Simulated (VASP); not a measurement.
# TeW (P-6m2) in VASP: notebook

The runs below take TeW through relaxation of cell and atoms, with PBE.

All numbers are computed with VASP 6.6.1; they aren't measurements. Logs are shortened: lines on timing, memory, paths and dates and some standing lists are left out, and cuts for length are marked.

### Step 1. The cell of the first run

Symmetry: P-6m2, No. 187, hexagonal system. Conventional cell: a = 4.060 Å, b = 4.060 Å, c = 4.214 Å, α = 90.00°, β = 90.00°, γ = 120.00°. Te (site symmetry -6m2) has 6 W at 3.15 Å and 8 Te at 4.06 to 4.21 Å within 4.3 Å. W (site symmetry -6m2) has 6 Te at 3.15 Å and 8 W at 4.06 to 4.21 Å within 4.3 Å.

The cell was generated, and may not be a known phase.

### Step 2. Relaxation of cell and atoms, PBE

INCAR reads:

```
PREC = Accurate ; ENCUT = 500
EDIFF = 1E-7 ; ISMEAR = 0
SIGMA = 0.2 ; LREAL = F
LASPH = T ; NELM = 120
ALGO = Normal ; ISIF = 3
LWAVE = F ; LCHARG = F
GGA = PE ; IBRION = 2
NSW = 36 ; EDIFFG = -0.08
GGA_COMPAT = F ; NELMIN = 4
```

KPOINTS reads:

```
regular mesh
0
Gamma
  6 6 5
```

POSCAR reads:

```
TeW
1.0
    4.0600217300      0.0000000000      0.0000000000
   -2.0300108700      3.5160819600      0.0000000000
    0.0000000000      0.0000000000      4.2143465500
Te W
1 1
Direct
    0.6666666700      0.3333333300      0.5000000000
    0.0000000000      0.0000000000      0.0000000000
```

Potentials or basis: VASP PAW PBE potentials, release 64 (Te, W_sv).

Launch:

```sh
> cat potpaw_PBE.64/Te/POTCAR potpaw_PBE.64/W_sv/POTCAR > POTCAR
> mpirun -np 1 vasp_std > vasp.out
```

OUTCAR:

```text
PREC = Accurate
   ENCUT = 500
   EDIFF = 1E-7
   ISMEAR = 0
   LREAL = F
   LASPH = T
   NELM = 120
   ISIF = 3
   GGA = PE
   IBRION = 2
   NSW = 36
   EDIFFG = -0.08
   NELMIN = 4

 ion  position               nearest neighbor table
   1  0.667  0.333  0.500-   2 3.15   2 3.15   2 3.15   2 3.15   2 3.15   2 3.15
   2  0.000  0.000  0.000-   1 3.15   1 3.15   1 3.15   1 3.15   1 3.15   1 3.15

  LATTYP: Found a hexagonal cell.
 ALAT       =     4.0600217300
 C/A-ratio  =     1.0380108360

  Lattice vectors:

 A1 = (   4.0600217300,   0.0000000000,   0.0000000000)
 A2 = (  -2.0300108700,   3.5160819600,   0.0000000000)
 A3 = (   0.0000000000,   0.0000000000,   4.2143465500)

Analysis of symmetry for initial positions (statically):
=====================================================================
 Subroutine PRICEL returns:
 Original cell was already a primitive cell.

 Routine SETGRP: Setting up the symmetry group for a
 hexagonal supercell.

 Subroutine GETGRP returns: Found 12 space group operations
 (whereof 12 operations were pure point group operations)
 out of a pool of 24 trial point group operations.

The static configuration has the point symmetry D_3h.

Analysis of symmetry for dynamics (positions and initial velocities):
=====================================================================
 Subroutine PRICEL returns:
 Original cell was already a primitive cell.

 Routine SETGRP: Setting up the symmetry group for a
 hexagonal supercell.

 Subroutine GETGRP returns: Found 12 space group operations
 (whereof 12 operations were pure point group operations)
 out of a pool of 24 trial point group operations.

The dynamic configuration has the point symmetry D_3h.

 Subroutine INISYM returns: Found 12 space group operations
 (whereof 12 operations are pure point group operations),
 and found     1 'primitive' translations

----------------------------------------------------------------------------------------

                                     Primitive cell

  volume of cell :      60.1614

  direct lattice vectors                    reciprocal lattice vectors
     4.060021730  0.000000000  0.000000000     0.246304100  0.142203739  0.000000000
    -2.030010870  3.516081960  0.000000000     0.000000000  0.284407477  0.000000000
     0.000000000  0.000000000  4.214346550     0.000000000  0.000000000  0.237284710

  length of vectors
     4.060021730  4.060021734  4.214346550     0.284407478  0.284407477  0.237284710

  position of ions in fractional coordinates (direct lattice)
     0.666666670  0.333333330  0.500000000
     0.000000000  0.000000000  0.000000000

  ion indices of the primitive-cell ions
   primitive index   ion index
                 1           1
                 2           2

----------------------------------------------------------------------------------------

 KPOINTS: regular mesh

Automatic generation of k-mesh.
 Grid dimensions read from file:
 generate k-points for:    6    6    5

 Generating k-lattice:

  Cartesian coordinates                     Fractional coordinates (reciprocal lattice)
     0.041050683  0.023700623  0.000000000     0.166666667  0.000000000  0.000000000
     0.000000000  0.047401246  0.000000000     0.000000000  0.166666667  0.000000000
     0.000000000  0.000000000  0.047456942     0.000000000  0.000000000  0.200000000

  Length of vectors
     0.047401246  0.047401246  0.047456942

  Shift w.r.t. Gamma in fractional coordinates (k-lattice)
     0.000000000  0.000000000  0.000000000

 Subroutine IBZKPT returns following result:
 ===========================================

 Found     21 irreducible k-points:

 Following reciprocal coordinates:
            Coordinates               Weight
  0.000000  0.000000  0.000000      1.000000
  0.166667 -0.000000  0.000000      6.000000
  0.333333 -0.000000  0.000000      6.000000
  0.500000  0.000000  0.000000      3.000000
  0.166667  0.166667  0.000000      6.000000
  0.333333  0.166667  0.000000     12.000000
[... 13 lines left out ...]
  0.333333  0.166667  0.400000     24.000000
  0.333333  0.333333  0.400000      4.000000
   k-points           NKPTS =     21   k-points in BZ     NKDIM =     21   number of bands    NBANDS=     14
   number of dos      NEDOS =    301   number of ions     NIONS =      2
   total plane-waves  NPLWV =  28800
   dimension x,y,z NGX =    30 NGY =   30 NGZ =   32
   dimension x,y,z NGXF=    60 NGYF=   60 NGZF=   64
   ions per type =               1   1
   NGX,Y,Z   is equivalent  to a cutoff of  12.28, 12.28, 12.62 a.u.
   NGXF,Y,Z  is equivalent  to a cutoff of  24.57, 24.57, 25.25 a.u.
 SYSTEM =  unknown system
   PREC   = accura    normal or accurate (medium, high low for compatibility)
   ISTART =      0    job   : 0-new  1-cont  2-samecut
   ICHARG =      2    charge: 1-file 2-atom 10-const
   ISPIN  =      1    spin polarized calculation?
   LNONCOLLINEAR =      F non collinear calculations
   LSORBIT =      F    spin-orbit coupling
   LASPH  =      T    aspherical Exc in radial PAW
   ENCUT  =  500.0 eV  36.75 Ry    6.06 a.u.   7.40  7.40  7.68*2*pi/ulx,y,z
   NELM   =    120;   NELMIN=  4; NELMDL= -5     # of ELM steps
   EDIFF  = 0.1E-06   stopping-criterion for ELM
   LREAL  =      F    real-space projection
   EDIFFG = -.8E-01   stopping-criterion for IOM
   NSW    =     36    number of steps for IOM
   IBRION =      2    ionic relax: 0-MD 1-quasi-New 2-CG
   NFREE  =      1    steps in history (QN), initial steepest desc. (CG)
   ISIF   =      3    stress and relaxation
   ISYM   =      2    0-nonsym 1-usesym 2-fastsym
   POTIM  = 0.5000    time-step for ionic-motion
   TEBEG  =    0.0;   TEEND  =   0.0 temperature during run
   PSTRESS=    0.0 pullay stress
   NELECT =      20.0000    total number of electrons
   NUPDOWN=      -1.0000    fix difference up-down
   EMIN   =  10.00;   EMAX   =-10.00  energy-range for DOS
   EFERMI =   0.00;   METHOD = LEGACY
   ISMEAR =     0;   SIGMA  =   0.20  broadening in eV -4-tet -1-fermi 0-gaus
   EFERMI_NEDOS =   21; number of points for ismear=-14 and -15
   IALGO  =     38    algorithm
   IMIX   =      4    mixing-type and parameters
     AMIX     =   0.40;   BMIX     =  1.00
     AMIX_MAG =   1.60;   BMIX_MAG =  1.00
  volume/ion in A,a.u.               =      30.08       202.99
  Fermi-wavevector in a.u.,A,eV,Ry     =   1.134085  2.143110 17.499119  1.286149
  Thomas-Fermi vector in A             =   2.270789
   LORBIT       =      0    0 simple, 1 ext, 2 COOP (PROOUT), +10 PAW based schemes
   GGA     = PE    functional components
   LHFCALC =     F    Hartree Fock is set to
   AEXX    =    0.0000 exact exchange contribution
   IVDW    =     0    specifies the selected vdW correction
   LEPSILON=     F    determine dielectric tensor
   LRPA    =     F    only Hartree local field effects (RPA)
 conjugate gradient relaxation of ions
 non-spin polarized calculation
 Gauss-broadening in eV      SIGMA  =   0.20
  energy-cutoff  :      500.00
  volume of cell :       60.16
 maximum number of plane-waves:      1545
 NGX is ok and might be reduce to    30

--------------------------------------- Ionic step        1  -------------------------------------------

 number of electron      20.0000002 magnetization

 Free energy of the ion-electron system (eV)
  ---------------------------------------------------
  ext. energy  EPLUGINS =         0.00000000
  ---------------------------------------------------
  free energy    TOTEN  =       -12.19955437 eV

  energy without entropy =      -12.08704121  energy(sigma->0) =      -12.14329779

 E-fermi :   6.0635     XC(G=0):  -9.9599

 val. band max:        6.0625865921   @ k =   0.0000   0.0000   0.0000
 cond. band min:       6.0735534540   @ k =   0.3333   0.1667   0.0000
 fundamental gap:      0.0109668619
 Fermi energy:         6.0635045718

 k-point     1 :       0.0000    0.0000    0.0000
  band No.  band energies     occupation
      1     -68.6774      2.00000
      2     -32.8380      2.00000
      3     -32.7656      2.00000
      4     -32.7656      2.00000
      5      -6.4021      2.00000
      6       3.6965      2.00000
      7       3.8457      2.00000
      8       3.8457      2.00000
      9       3.9669      2.00000
     10       5.9422      1.60897
     11       5.9422      1.60897
     12       6.0626      1.00518
     13       7.3793      0.00000
     14       7.3793      0.00000

 k-point     2 :       0.1667   -0.0000    0.0000
  band No.  band energies     occupation
      1     -68.6773      2.00000
      2     -32.8375      2.00000
      3     -32.7694      2.00000
      4     -32.7666      2.00000
      5      -6.1956      2.00000
      6       2.7215      2.00000
      7       3.4508      2.00000
      8       3.9107      2.00000
      9       4.2356      2.00000
     10       5.8837      1.79648
[... 455 lines left out ...]
 POSITION                                       TOTAL-FORCE (eV/Angst)
 -----------------------------------------------------------------------------------
      1.81120      1.04570      1.83095         0.000000     -0.000000      0.000000
      3.62240      0.00000      0.00000        -0.000000      0.000000      0.000000
 -----------------------------------------------------------------------------------
    total drift:                               -0.000004      0.000002      0.000000

  FREE ENERGIE OF THE ION-ELECTRON SYSTEM (eV)
  ---------------------------------------------------
  free  energy   TOTEN  =       -14.0657050165 eV

  energy  without entropy=      -14.0175791476  energy(sigma->0) =      -14.04164208

--------------------------------------- Ionic step        5  -------------------------------------------

 number of electron      19.9999998 magnetization

 Free energy of the ion-electron system (eV)
  ---------------------------------------------------
  ext. energy  EPLUGINS =         0.00000000
  ---------------------------------------------------
  free energy    TOTEN  =       -14.06658828 eV

  energy without entropy =      -14.01941101  energy(sigma->0) =      -14.04299964

 E-fermi :  11.0434     XC(G=0): -11.7421

 val. band max:       11.0331158376   @ k =   0.3333   0.1667   0.0000
 cond. band min:      11.0890852088   @ k =   0.5000   0.0000   0.4000
 fundamental gap:      0.0559693712
 Fermi energy:        11.0434375484

 k-point     1 :       0.0000    0.0000    0.0000
  band No.  band energies     occupation
      1     -63.4748      2.00000
      2     -27.8238      2.00000
      3     -27.6484      2.00000
      4     -27.6484      2.00000
      5      -4.0914      2.00000
      6       7.2795      2.00000
      7       7.4491      2.00000
      8       7.4491      2.00000
      9       8.2343      2.00000
     10      10.6054      1.99805
     11      10.6054      1.99805
     12      13.2151      0.00000
     13      13.3633      0.00000
     14      13.3633      0.00000

 k-point     2 :       0.1667   -0.0000    0.0000
  band No.  band energies     occupation
      1     -63.4743      2.00000
      2     -27.8204      2.00000
      3     -27.6696      2.00000
      4     -27.6537      2.00000
      5      -3.7084      2.00000
      6       6.1085      2.00000
      7       7.5863      2.00000
      8       7.6405      2.00000
      9       7.6893      2.00000
     10      10.5137      1.99982
[... 347 lines left out ...]
 POSITION                                       TOTAL-FORCE (eV/Angst)
 -----------------------------------------------------------------------------------
      1.80682      1.04317      1.82542        -0.000000      0.000000      0.000000
     -0.00000      0.00000      0.00000         0.000000     -0.000000      0.000000
 -----------------------------------------------------------------------------------
    total drift:                               -0.000004      0.000002     -0.000000

  FREE ENERGIE OF THE ION-ELECTRON SYSTEM (eV)
  ---------------------------------------------------
  free  energy   TOTEN  =       -14.0665882780 eV

  energy  without entropy=      -14.0194110083  energy(sigma->0) =      -14.04299964

 reached required accuracy - stopping structural energy minimisation
```

It took 54 s on 1 thread of Intel Xeon 8481C, shared host; peak memory 0.19 GiB.

Results:

```
Free energy                           : -14.0666 eV
Relaxed volume                        : 20.64 Å³/atom
Relaxed cell                          : a = 3.614 Å, b = 3.614 Å, c = 3.651 Å, α = 90.00°, β = 90.00°, γ = 120.00°
Space group after relaxing (to 0.1 Å) : P-6m2 (No. 187)
Energy gained by relaxing             : 933.5 meV/atom
Ionic steps                           : 5
Pressure after relaxing               : 0.1 GPa
Band gap on the k mesh                : zero (bands 10 and 11 overlap by 1.54 eV)
```

Stress tensor (GPa, compression positive):
```
0.01 0.00 0.00
0.00 0.01 0.00
0.00 0.00 0.38
```

Step by step:
```
step  energy change (eV)  largest force (eV/Å)  pressure (GPa)  volume (Å³)
   1              0.0000                0.0000          -21.20        60.16
   2             -0.1240                0.0000           73.55        31.71
   3             -1.8595                0.0000           -2.82        42.16
   4             -1.8662                0.0000           -1.01        41.61
   5             -1.8670                0.0000            0.14        41.29
```

Final structure:
```
CELL_PARAMETERS angstrom
3.61365 0.00000 0.00000
-1.80682 3.12951 0.00000
0.00000 0.00000 3.65084
ATOMIC_POSITIONS crystal
Te 0.66667 0.33333 0.50000
W 0.00000 0.00000 0.00000
```

Caveat: the volume moved by over 15 % at a fixed basis, so the end points are rough; spin-orbit coupling is left out, which moves the levels of the heavy elements.

### Step 3. Relaxation of cell and atoms, PBE

This run uses another cell than the first one, of 21.01 Å³/atom.

INCAR reads:

```
PREC = Accurate ; ENCUT = 500
EDIFF = 1E-7 ; ISMEAR = 0
SIGMA = 0.2 ; LREAL = False
LASPH = True ; NELM = 120
ALGO = Normal ; ISIF = 3
LWAVE = False ; LCHARG = False
GGA = PE ; IBRION = 2
NSW = 36 ; EDIFFG = -0.08
GGA_COMPAT = False ; NELMIN = 4
```

KPOINTS reads:

```
regular mesh
0
Gamma
  6 6 6
```

POSCAR reads:

```
TeW
1.0
    3.6775299200      0.0000000000      0.0000000000
   -1.8387649600      3.1848343300      0.0000000000
    0.0000000000      0.0000000000      3.5868736500
Te W
1 1
Direct
    0.0000000000      0.0000000000      0.0000000000
    0.6666666700      0.3333333300      0.5000000000
```

Potentials or basis: VASP PAW PBE potentials, release 64 (Te, W_sv).

Launch:

```sh
> cat potpaw_PBE.64/Te/POTCAR potpaw_PBE.64/W_sv/POTCAR > POTCAR
> mpirun -np 1 vasp_std > vasp.out
```

Run time: 26 s. Hardware: 1 thread of Intel Xeon 8481C, shared host; peak memory 0.17 GiB.

Results (log left out):

```
Free energy                           : -14.0873 eV
Relaxed volume                        : 20.80 Å³/atom
Relaxed cell                          : a = 3.666 Å, b = 3.666 Å, c = 3.573 Å, α = 90.00°, β = 90.00°, γ = 120.00°
Space group after relaxing (to 0.1 Å) : P-6m2 (No. 187)
Energy gained by relaxing             : 1.0 meV/atom
Ionic steps                           : 3
Pressure after relaxing               : 0.0 GPa
Band gap on the k mesh                : zero (bands 10 and 11 overlap by 1.73 eV)
```

Step by step:
```csv
step,energy change (eV),largest force (eV/Å),pressure (GPa),volume (Å³)
1,0.0000,0.0000,-1.44,42.01
2,0.0042,0.0000,2.73,40.87
3,-0.0019,0.0000,0.00,41.60
```

Final structure:
```xyz
2
Lattice="3.6665 0.0000 0.0000 -1.8332 3.1753 0.0000 0.0000 0.0000 3.5731" Properties=species:S:1:pos:R:3 pbc="T T T"
Te    0.0000    0.0000    3.5731
W     1.8332    1.0584    1.7865
```

Levels at points of the mesh, in eV from the Fermi level:
| k point | band 7 | band 8 | band 9 | band 10 | band 11 | band 12 | band 13 | band 14 |
| --- | --- | --- | --- | --- | --- | --- | --- | --- |
| (0.00, 0.00, 0.00) | -3.84 | -3.72 | -2.45 | -0.46 | -0.46 | 2.00 | 2.25 | 2.25 |
| (0.50, 0.00, 0.00) | -4.20 | -3.36 | -3.11 | -0.77 | 0.65 | 0.72 | 3.00 | 3.41 |
| (0.00, 0.00, 0.50) | -3.25 | -3.25 | -1.64 | -1.64 | 0.30 | 1.44 | 1.44 | 5.15 |
| (0.50, 0.00, 0.50) | -6.46 | -4.90 | -2.19 | 0.55 | 0.74 | 1.15 | 1.51 | 4.46 |

Caveat: spin-orbit coupling is left out, which moves the levels of the heavy elements.

The gap in the log of VASP goes by the Fermi energy; the results here count the filled bands.